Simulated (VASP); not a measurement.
Write the native input for VASP 6.6.1 that does the following.

```yaml
Task: single point
Functional: PBE
Potentials_or_basis: VASP PAW PBE potentials, release 64 (N, In_d, Bi_d)
Cutoff: 600 eV
k_mesh: 6 × 6 × 2
Occupations: fermi-dirac, width 0.02 eV
Spin: no spin polarisation
Dipole_correction: no
Further_INCAR_settings: ALGO = Normal; EDIFF = 1e-06; NBANDS = 31
```

The structure of In2BiN lies in POSCAR:

```
In2BiN
1.0
    3.4250084741      0.0000000000      0.0000000000
    0.0000000000      3.4250084741      0.0000000000
    0.0000000000      0.0000000000      8.2243889584
N In Bi
1 2 1
Direct
    0.0000000000      0.0000000000      0.0000000000
    0.0000000000      0.5000000000      0.8374529395
    0.5000000000      0.0000000000      0.1625470605
    0.5000000000      0.5000000000      0.5000000000
```

One way to write it, as run:

INCAR

```
SYSTEM = In2BiN
ALGO = Normal
EDIFF = 1E-6
ENCUT = 600
GGA = PE
GGA_COMPAT = .False.
ISIF = 2
ISMEAR = -1
LASPH = .True.
LCHARG = .False.
LREAL = .False.
LWAVE = .False.
NBANDS = 31
NELM = 120
PREC = Accurate
SIGMA = 0.02
```

KPOINTS

```
k-points
0
Gamma
  6 6 2
  0 0 0
```

Potentials or basis: VASP PAW PBE potentials, release 64 (N, In_d, Bi_d).

Run with:

```bash
$ cat potpaw_PBE.64/N/POTCAR potpaw_PBE.64/In_d/POTCAR potpaw_PBE.64/Bi_d/POTCAR > POTCAR
$ mpirun -np 1 vasp_std > vasp.out
```

It gave:

The pressure is 1.9 GPa. The largest force is 0.046 eV/Å and the band gap on the k mesh is zero (bands 23 and 24 overlap by 3.31 eV).

Caveat: the k points lie up to 0.38 Å⁻¹ apart, too coarse for converged energies and pressures of a metal; spin-orbit coupling is left out, which moves the levels of the heavy elements.

Run time: 78 s on 1 thread of AMD EPYC (Zen 3), on a shared host, peak memory 0.23 GiB.
